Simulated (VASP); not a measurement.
ZrF:

```
CELL_PARAMETERS angstrom
0.00000 2.32879 2.32879
2.32879 0.00000 2.32879
2.32879 2.32879 0.00000
ATOMIC_POSITIONS crystal
Zr 0.50000 0.50000 0.50000
F 0.00000 0.00000 0.00000
```

The cell was generated, and may not be a known phase.

* Program: VASP 6.6.1
* Task: relaxation of cell and atoms
* Functional: PBE
* Potentials or basis: VASP PAW PBE potentials, release 64 (Zr_sv, F)
* Cutoff: 600 eV
* k mesh: 6 × 6 × 6
* Occupations: gaussian, width 0.1 eV
* Spin: no spin polarisation

At the start: pressure 23.9 GPa; volume 12.63 Å³/atom.

**Question.** Where does the relaxation end?

**Answer.** Over 3 steps the energy falls by 146.1 meV/atom and the volume is 14.87 Å³/atom (+17.8 %); space group Fm-3m (No. 225, to 0.1 Å) before and after.

The path:
```tsv
step	energy change (eV)	largest force (eV/Å)	pressure (GPa)	volume (Å³)
1	0.0000	0.0000	23.91	25.26
2	-0.2049	0.0000	-8.31	32.80
3	-0.2922	0.0000	-0.03	29.74
```

Final structure:
```cif
data_structure
_symmetry_space_group_name_H-M 'P 1'
_symmetry_Int_Tables_number 1
_cell_length_a 3.4778
_cell_length_b 3.4778
_cell_length_c 3.4778
_cell_angle_alpha 60.000
_cell_angle_beta 60.000
_cell_angle_gamma 60.000
_cell_volume 29.74
loop_
_atom_site_label
_atom_site_type_symbol
_atom_site_fract_x
_atom_site_fract_y
_atom_site_fract_z
_atom_site_occupancy
Zr1 Zr 0.50000 0.50000 0.50000 1
F1 F 0.00000 0.00000 0.00000 1
```

Caveat: the k points lie up to 0.37 Å⁻¹ apart in the final cell, too coarse for converged energies and pressures of a metal; the volume moved by over 15 % at a fixed basis, so the end points are rough; an odd number of electrons without spin polarisation forces a metal; a magnetic or distorted state may lie lower.

The PBE cell relaxation behind this (2 atoms in its input) took 17 s (wall time) on one MPI rank of Intel Xeon 8481C. The command was `mpirun -np 1 vasp_std > vasp.out`. The host was shared with other jobs.
